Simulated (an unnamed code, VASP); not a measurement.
# TiTe in VASP and in the unnamed code

```xyz
2
Lattice="3.7023 0.0000 0.0000 0.0000 3.7023 0.0000 0.0000 0.0000 3.7023" Properties=species:S:1:pos:R:3 pbc="T T T"
Ti    0.0000    0.0000    0.0000
Te    1.8512    1.8512    1.8512
```

Alike in both runs: task single point; functional PBE; k mesh 7 × 7 × 7; occupations fermi-dirac, width 0.05 eV; no spin polarisation.

```csv
,VASP,unnamed code
version,VASP 6.6.1,unnamed code
potentials or method,"VASP PAW PBE potentials, release 64 (Ti_sv, Te)",unnamed-code PAW
plane-wave cutoff (eV),500,420
valence electrons in the cell,18,28
```

|  | VASP | unnamed code | unnamed code less VASP |
| --- | --- | --- | --- |
| gap on the k mesh at the Fermi level (eV) | none | none | - |
| pressure (GPa) | -12.9 | -12.9 | -0.02 |

A gap of «none» marks a metal or a gap that the smearing closes. The functional is the same, so the differences come from potentials, cutoffs and numerics. VASP's potentials hold 18 valence electrons a cell and the unnamed code's 28, so a difference there can come from the potentials and not from the codes.

Neither program's run includes spin-orbit coupling.

Time and hardware:

|  | VASP | unnamed code |
| --- | --- | --- |
| wall time | not given | 1 s |
| run on | 1 core | 2 threads |
| processor | Intel Xeon 8259CL | Arm Neoverse V1 |
| launch command | `mpirun -np 1 vasp_std > vasp.out` | `dft run input.yaml --threads 2 --pin off --max-ram 5632MiB --backend cpu --events-out ev --progress --plain --runs-dir out` |

Each time is that of a single run on a shared host, so it is rough. A run may also have computed things that aren't shown. The unnamed code was a development build.
